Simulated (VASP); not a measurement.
# SnO (rocksalt type) (Fm-3m) in VASP: further runs

SnO (rocksalt type) is run at these levels: PBE; tasks: single point.

Program: VASP 6.6.1. These are calculated values, not measurements. Logs are shortened: lines on timing, memory, paths and dates and some standing lists are left out, and cuts for length are marked.

## (1) The cell of the first run

It takes space group Fm-3m (No. 225, cubic). The conventional cell has a = 5.118 Å, b = 5.118 Å, c = 5.118 Å, α = 90.00°, β = 90.00°, γ = 90.00°. Within 3.4 Å of Sn (site symmetry m-3m) lie 6 O at 2.56 Å. Within 3.4 Å of O (site symmetry m-3m) lie 6 Sn at 2.56 Å.

## (2) Single point, PBE

Input file INCAR:

```
SYSTEM = SnO
PREC = Accurate
ENCUT = 520
EDIFF = 1E-6
ISMEAR = -1
SIGMA = 0.03
LREAL = .FALSE.
LASPH = .TRUE.
NELM = 60
ALGO = Normal
ISIF = 2
LWAVE = .FALSE.
LCHARG = .FALSE.
GGA = PE
NBANDS = 17
```

Input file KPOINTS:

```
Automatic mesh
0
G
  14 14 14
  0 0 0
```

Input file POSCAR:

```
SnO
1.0
    0.0000000000      2.5589822715      2.5589822715
    2.5589822715      0.0000000000      2.5589822715
    2.5589822715      2.5589822715      0.0000000000
Sn O
1 1
Direct
    0.0000000000      0.0000000000      0.0000000000
    0.5000000000      0.5000000000      0.5000000000
```

Potentials or basis: VASP PAW PBE potentials, release 64 (Sn_d, O).

The run is started by

```bash
> cat potpaw_PBE.64/Sn_d/POTCAR potpaw_PBE.64/O/POTCAR > POTCAR
> mpirun -np 1 vasp_std > vasp.out
```

OUTCAR:

```text
SYSTEM = SnO
   PREC = Accurate
   ENCUT = 520
   EDIFF = 1E-6
   ISMEAR = -1
   LREAL = .FALSE.
   LASPH = .TRUE.
   NELM = 60
   ISIF = 2
   GGA = PE

 ion  position               nearest neighbor table
   1  0.000  0.000  0.000-   2 2.56   2 2.56   2 2.56   2 2.56   2 2.56   2 2.56
   2  0.500  0.500  0.500-   1 2.56   1 2.56   1 2.56   1 2.56   1 2.56   1 2.56

  LATTYP: Found a face centered cubic cell.
 ALAT       =     5.1179645430

  Lattice vectors:

 A1 = (   0.0000000000,   2.5589822715,   2.5589822715)
 A2 = (   2.5589822715,   0.0000000000,   2.5589822715)
 A3 = (   2.5589822715,   2.5589822715,   0.0000000000)

Analysis of symmetry for initial positions (statically):
=====================================================================
 Subroutine PRICEL returns:
 Original cell was already a primitive cell.

 Routine SETGRP: Setting up the symmetry group for a
 face centered cubic supercell.

 Subroutine GETGRP returns: Found 48 space group operations
 (whereof 48 operations were pure point group operations)
 out of a pool of 48 trial point group operations.

The static configuration has the point symmetry O_h .

Analysis of symmetry for dynamics (positions and initial velocities):
=====================================================================
 Subroutine PRICEL returns:
 Original cell was already a primitive cell.

 Routine SETGRP: Setting up the symmetry group for a
 face centered cubic supercell.

 Subroutine GETGRP returns: Found 48 space group operations
 (whereof 48 operations were pure point group operations)
 out of a pool of 48 trial point group operations.

The dynamic configuration has the point symmetry O_h .

 Subroutine INISYM returns: Found 48 space group operations
 (whereof 48 operations are pure point group operations),
 and found     1 'primitive' translations

----------------------------------------------------------------------------------------

                                     Primitive cell

  volume of cell :      33.5144

  direct lattice vectors                    reciprocal lattice vectors
     0.000000000  2.558982272  2.558982272    -0.195390177  0.195390177  0.195390177
     2.558982272  0.000000000  2.558982272     0.195390177 -0.195390177  0.195390177
     2.558982272  2.558982272  0.000000000     0.195390177  0.195390177 -0.195390177

  length of vectors
     3.618947434  3.618947434  3.618947434     0.338425715  0.338425715  0.338425715

  position of ions in fractional coordinates (direct lattice)
     0.000000000  0.000000000  0.000000000
     0.500000000  0.500000000  0.500000000

  ion indices of the primitive-cell ions
   primitive index   ion index
                 1           1
                 2           2

----------------------------------------------------------------------------------------

 KPOINTS: Automatic mesh

Automatic generation of k-mesh.
 Grid dimensions read from file:
 generate k-points for:   14   14   14

 Generating k-lattice:

  Cartesian coordinates                     Fractional coordinates (reciprocal lattice)
    -0.013956441  0.013956441  0.013956441     0.071428571  0.000000000  0.000000000
     0.013956441 -0.013956441  0.013956441     0.000000000  0.071428571  0.000000000
     0.013956441  0.013956441 -0.013956441     0.000000000  0.000000000  0.071428571

  Length of vectors
     0.024173265  0.024173265  0.024173265

  Shift w.r.t. Gamma in fractional coordinates (k-lattice)
     0.000000000  0.000000000  0.000000000

 Subroutine IBZKPT returns following result:
 ===========================================

 Found    104 irreducible k-points:

 Following reciprocal coordinates:
            Coordinates               Weight
  0.000000  0.000000  0.000000      1.000000
  0.071429  0.000000  0.000000      8.000000
  0.142857  0.000000  0.000000      8.000000
  0.214286  0.000000  0.000000      8.000000
  0.285714  0.000000  0.000000      8.000000
  0.357143  0.000000  0.000000      8.000000
[... 16 lines left out ...]
  0.214286  0.142857  0.000000     24.000000
  0.285714  0.142857  0.000000     24.000000
 [... further k-points ...]
   k-points           NKPTS =    104   k-points in BZ     NKDIM =    104   number of bands    NBANDS=     17
   number of dos      NEDOS =    301   number of ions     NIONS =      2
   total plane-waves  NPLWV =  21952
   dimension x,y,z NGX =    28 NGY =   28 NGZ =   28
   dimension x,y,z NGXF=    56 NGYF=   56 NGZF=   56
   ions per type =               1   1
   NGX,Y,Z   is equivalent  to a cutoff of  12.86, 12.86, 12.86 a.u.
   NGXF,Y,Z  is equivalent  to a cutoff of  25.73, 25.73, 25.73 a.u.
 SYSTEM =  SnO
   PREC   = accura    normal or accurate (medium, high low for compatibility)
   ISTART =      0    job   : 0-new  1-cont  2-samecut
   ICHARG =      2    charge: 1-file 2-atom 10-const
   ISPIN  =      1    spin polarized calculation?
   LNONCOLLINEAR =      F non collinear calculations
   LSORBIT =      F    spin-orbit coupling
   LASPH  =      T    aspherical Exc in radial PAW
   ENCUT  =  520.0 eV  38.22 Ry    6.18 a.u.   6.73  6.73  6.73*2*pi/ulx,y,z
   NELM   =     60;   NELMIN=  2; NELMDL= -5     # of ELM steps
   EDIFF  = 0.1E-05   stopping-criterion for ELM
   LREAL  =      F    real-space projection
   EDIFFG = 0.1E-04   stopping-criterion for IOM
   NSW    =      0    number of steps for IOM
   IBRION =     -1    ionic relax: 0-MD 1-quasi-New 2-CG
   NFREE  =      0    steps in history (QN), initial steepest desc. (CG)
   ISIF   =      2    stress and relaxation
   ISYM   =      2    0-nonsym 1-usesym 2-fastsym
   POTIM  = 0.5000    time-step for ionic-motion
   TEBEG  =    0.0;   TEEND  =   0.0 temperature during run
   PSTRESS=    0.0 pullay stress
   NELECT =      20.0000    total number of electrons
   NUPDOWN=      -1.0000    fix difference up-down
   EMIN   =  10.00;   EMAX   =-10.00  energy-range for DOS
   EFERMI =   0.00;   METHOD = LEGACY
   ISMEAR =    -1;   SIGMA  =   0.03  broadening in eV -4-tet -1-fermi 0-gaus
   EFERMI_NEDOS =   21; number of points for ismear=-14 and -15
   IALGO  =     38    algorithm
   IMIX   =      4    mixing-type and parameters
     AMIX     =   0.40;   BMIX     =  1.00
     AMIX_MAG =   1.60;   BMIX_MAG =  1.00
  volume/ion in A,a.u.               =      16.76       113.08
  Fermi-wavevector in a.u.,A,eV,Ry     =   1.378291  2.604592 25.846794  1.899686
  Thomas-Fermi vector in A             =   2.503366
   LORBIT       =      0    0 simple, 1 ext, 2 COOP (PROOUT), +10 PAW based schemes
   GGA     = PE    functional components
   LHFCALC =     F    Hartree Fock is set to
   AEXX    =    0.0000 exact exchange contribution
   IVDW    =     0    specifies the selected vdW correction
   LEPSILON=     F    determine dielectric tensor
   LRPA    =     F    only Hartree local field effects (RPA)
 non-spin polarized calculation
  energy-cutoff  :      520.00
  volume of cell :       33.51
 maximum number of plane-waves:       934
   NGX = 13   NGY = 13   NGZ = 13

 number of electron      19.9999989 magnetization

 Free energy of the ion-electron system (eV)
  ---------------------------------------------------
  ext. energy  EPLUGINS =         0.00000000
  ---------------------------------------------------
  free energy    TOTEN  =       -10.47353474 eV

  energy without entropy =      -10.47295029  energy(sigma->0) =      -10.47324251

 E-fermi :   7.6168     XC(G=0): -10.7084

 val. band max:        7.5512511723   @ k =  -0.4286   0.1429   0.0000
 cond. band min:       7.6737476647   @ k =  -0.4286   0.1429   0.0714
 fundamental gap:      0.1224964923
 Fermi energy:         7.6167978730

 k-point     1 :       0.0000    0.0000    0.0000
  band No.  band energies     occupation
      1     -14.0144      2.00000
      2     -14.0144      2.00000
      3     -14.0144      2.00000
      4     -13.9499      2.00000
      5     -13.9499      2.00000
      6     -10.9893      2.00000
[... 9 lines left out ...]
     16      17.5292      0.00000
     17      17.8628      0.00000

 k-point     2 :       0.0714    0.0000    0.0000
  band No.  band energies     occupation
      1     -14.0141      2.00000
      2     -14.0122      2.00000
      3     -14.0122      2.00000
      4     -13.9507      2.00000
      5     -13.9507      2.00000
      6     -10.9628      2.00000
[... 9 lines left out ...]
     16      17.7522      0.00000
     17      19.2340      0.00000

 k-point     3 :       0.1429    0.0000    0.0000
  band No.  band energies     occupation
      1     -14.0134      2.00000
      2     -14.0069      2.00000
      3     -14.0069      2.00000
      4     -13.9519      2.00000
      5     -13.9519      2.00000
      6     -10.8863      2.00000
[... 9 lines left out ...]
     16      18.2587      0.00000
     17      20.9232      0.00000

 k-point     4 :       0.2143    0.0000    0.0000
  band No.  band energies     occupation
      1     -14.0125      2.00000
      2     -14.0020      2.00000
      3     -14.0020      2.00000
      4     -13.9507      2.00000
      5     -13.9507      2.00000
      6     -10.7723      2.00000
[... 9 lines left out ...]
     16      18.8975      0.00000
     17      22.2734      0.00000

 k-point     5 :       0.2857    0.0000    0.0000
  band No.  band energies     occupation
      1     -14.0117      2.00000
      2     -14.0011      2.00000
      3     -14.0011      2.00000
      4     -13.9448      2.00000
      5     -13.9448      2.00000
      6     -10.6407      2.00000
[... 9 lines left out ...]
     16      19.6252      0.00000
     17      22.7681      0.00000

 k-point     6 :       0.3571    0.0000    0.0000
  band No.  band energies     occupation
      1     -14.0112      2.00000
      2     -14.0036      2.00000
      3     -14.0036      2.00000
      4     -13.9362      2.00000
      5     -13.9362      2.00000
      6     -10.5171      2.00000
[... 9 lines left out ...]
     16      20.3939      0.00000
     17      22.4679      0.00000

 k-point     7 :       0.4286    0.0000    0.0000
  band No.  band energies     occupation
      1     -14.0109      2.00000
      2     -14.0064      2.00000
      3     -14.0064      2.00000
      4     -13.9291      2.00000
      5     -13.9291      2.00000
      6     -10.4285      2.00000
[... 9 lines left out ...]
     16      21.0775      0.00000
     17      22.0094      0.00000

 k-point     8 :       0.5000    0.0000    0.0000
  band No.  band energies     occupation
      1     -14.0109      2.00000
      2     -14.0076      2.00000
      3     -14.0076      2.00000
      4     -13.9264      2.00000
      5     -13.9264      2.00000
      6     -10.3962      2.00000
[... 9 lines left out ...]
     16      21.3865      0.00000
     17      21.8081      0.00000
[... 203 lines left out ...]
      1     -14.0124      2.00000
      2     -13.9996      2.00000
      3     -13.9989      2.00000
      4     -13.9577      2.00000
      5     -13.9455      2.00000
      6     -10.7052      2.00000
[... 9 lines left out ...]
     16      19.7079      0.00000
     17      22.9086      0.00000

 k-point    20 :      -0.1429    0.0714    0.0000
  band No.  band energies     occupation
      1     -14.0139      2.00000
      2     -14.0037      2.00000
      3     -14.0017      2.00000
      4     -13.9582      2.00000
      5     -13.9483      2.00000
      6     -10.8279      2.00000
[... 9 lines left out ...]
     16      19.0767      0.00000
     17      21.9069      0.00000

 k-point    21 :      -0.0714    0.0714    0.0000
  band No.  band energies     occupation
      1     -14.0146      2.00000
      2     -14.0096      2.00000
      3     -14.0072      2.00000
      4     -13.9546      2.00000
      5     -13.9492      2.00000
      6     -10.9187      2.00000
[... 9 lines left out ...]
     16      18.4706      0.00000
     17      20.3450      0.00000

 k-point    22 :       0.1429    0.1429    0.0000
  band No.  band energies     occupation
      1     -14.0221      2.00000
      2     -13.9982      2.00000
      3     -13.9982      2.00000
      4     -13.9710      2.00000
      5     -13.9430      2.00000
      6     -10.8428      2.00000
[... 9 lines left out ...]
     16      19.6845      0.00000
     17      21.0535      0.00000

 k-point    23 :       0.2143    0.1429    0.0000
  band No.  band energies     occupation
      1     -14.0240      2.00000
      2     -13.9926      2.00000
      3     -13.9906      2.00000
      4     -13.9817      2.00000
      5     -13.9396      2.00000
      6     -10.7483      2.00000
[... 9 lines left out ...]
     16      20.4474      0.00000
     17      22.4378      0.00000

 k-point    24 :       0.2857    0.1429    0.0000
  band No.  band energies     occupation
      1     -14.0233      2.00000
      2     -14.0009      2.00000
      3     -13.9858      2.00000
      4     -13.9772      2.00000
      5     -13.9349      2.00000
      6     -10.6242      2.00000
[... 9 lines left out ...]
     16      21.0367      0.00000
     17      23.3923      0.00000

 [... further k-points ...]
[... 5 lines left out ...]
  --------------------------------------------------------------------------------------
  -------------------------------------------------------------------------------------
  Total       -0.0144581     -0.0144581     -0.0144581      0.0000000      0.0000000      0.0000000
  in kB       -0.6911782     -0.6911782     -0.6911782      0.0000000      0.0000000      0.0000000
  external PRESSURE =      -0.6911782 kB  Pullay stress =       0.0000000 kB

 VOLUME and BASIS-vectors are now :
 -----------------------------------------------------------------------------
  energy-cutoff  :      520.00
  volume of cell :       33.51
      direct lattice vectors                 reciprocal lattice vectors
     0.000000000  2.558982272  2.558982272    -0.195390177  0.195390177  0.195390177
     2.558982272  0.000000000  2.558982272     0.195390177 -0.195390177  0.195390177
     2.558982272  2.558982272  0.000000000     0.195390177  0.195390177 -0.195390177

 POSITION                                       TOTAL-FORCE (eV/Angst)
 -----------------------------------------------------------------------------------
      0.00000      0.00000      0.00000        -0.000000     -0.000000     -0.000000
      2.55898      2.55898      2.55898         0.000000      0.000000      0.000000
 -----------------------------------------------------------------------------------
    total drift:                                0.000000      0.000000      0.000000

  FREE ENERGIE OF THE ION-ELECTRON SYSTEM (eV)
  ---------------------------------------------------
  free  energy   TOTEN  =       -10.4735347361 eV

  energy  without entropy=      -10.4729502869  energy(sigma->0) =      -10.47324251
```

It took 35 s on 1 thread of Intel Xeon 6975P-C (Granite Rapids), shared host; peak memory 0.19 GiB.

Results:

```yaml
Free_energy: -10.4735 eV
Pressure: -0.1 GPa
Band_gap_on_the_k_mesh: 0.12 eV, indirect (least direct gap 0.14 eV)
```

Levels at points of the mesh, in eV from the valence-band top:
```csv
k point,band 6,band 7,band 8,band 9,band 10,band 11,band 12,band 13,band 14,band 15
"(0.00, 0.00, 0.00)",-18.54,-6.75,-3.22,-3.22,-3.22,7.49,7.49,7.49,9.98,9.98
"(0.50, 0.00, 0.00)",-17.95,-8.32,-3.03,-3.03,-0.80,0.63,4.22,4.22,9.44,13.84
"(0.50, 0.50, 0.00)",-17.51,-6.31,-4.73,-4.29,-4.29,3.45,5.13,5.68,5.68,13.41
```

Caveat: spin-orbit coupling is left out, which moves the levels of the heavy elements.

## (3) Single point, PBE (volume scaled by 1.025)

Input file INCAR:

```
  ALGO = Normal
  EDIFF = 1E-6
  ENCUT = 520
  GGA = PE
  ISIF = 2
  ISMEAR = -1
  LASPH = True
  LCHARG = False
  LREAL = False
  LWAVE = False
  NBANDS = 17
  NELM = 60
  PREC = Accurate
  SIGMA = 0.03
```

Input file KPOINTS:

```
k-points
0
Gamma
  14 14 14
```

Input file POSCAR:

```
SnO
1.0
    0.0000000000      2.5801318444      2.5801318444
    2.5801318444      0.0000000000      2.5801318444
    2.5801318444      2.5801318444      0.0000000000
Sn O
1 1
Direct
    0.0000000000      0.0000000000      0.0000000000
    0.5000000000      0.5000000000      0.5000000000
```

Potentials or basis: VASP PAW PBE potentials, release 64 (Sn_d, O).

The run is started by

```bash
> cat potpaw_PBE.64/Sn_d/POTCAR potpaw_PBE.64/O/POTCAR > POTCAR
> mpirun -np 1 vasp_std > vasp.out
```

Wall time 35 s (1 thread of Intel Xeon 6975P-C (Granite Rapids), shared host); peak memory 0.19 GiB.

The run converged. Its results:

- Free energy: -10.4687 eV
- Pressure: -2.2 GPa
- Band gap on the k mesh: 0.05 eV, direct

Levels at points of the mesh, in eV from the valence-band top:
| k point | band 7 | band 8 | band 9 | band 10 | band 11 | band 12 | band 13 | band 14 |
| --- | --- | --- | --- | --- | --- | --- | --- | --- |
| (0.00, 0.00, 0.00) | -6.76 | -3.11 | -3.11 | -3.11 | 7.28 | 7.28 | 7.28 | 9.91 |
| (0.50, 0.00, 0.00) | -8.18 | -2.93 | -2.93 | -0.78 | 0.55 | 4.14 | 4.14 | 9.33 |
| (0.50, 0.50, 0.00) | -6.12 | -4.78 | -4.15 | -4.15 | 3.40 | 5.16 | 5.54 | 5.54 |

Caveat: spin-orbit coupling is left out, which moves the levels of the heavy elements. A k mesh can miss the band edges.

(Continued in part 2 of 2.)
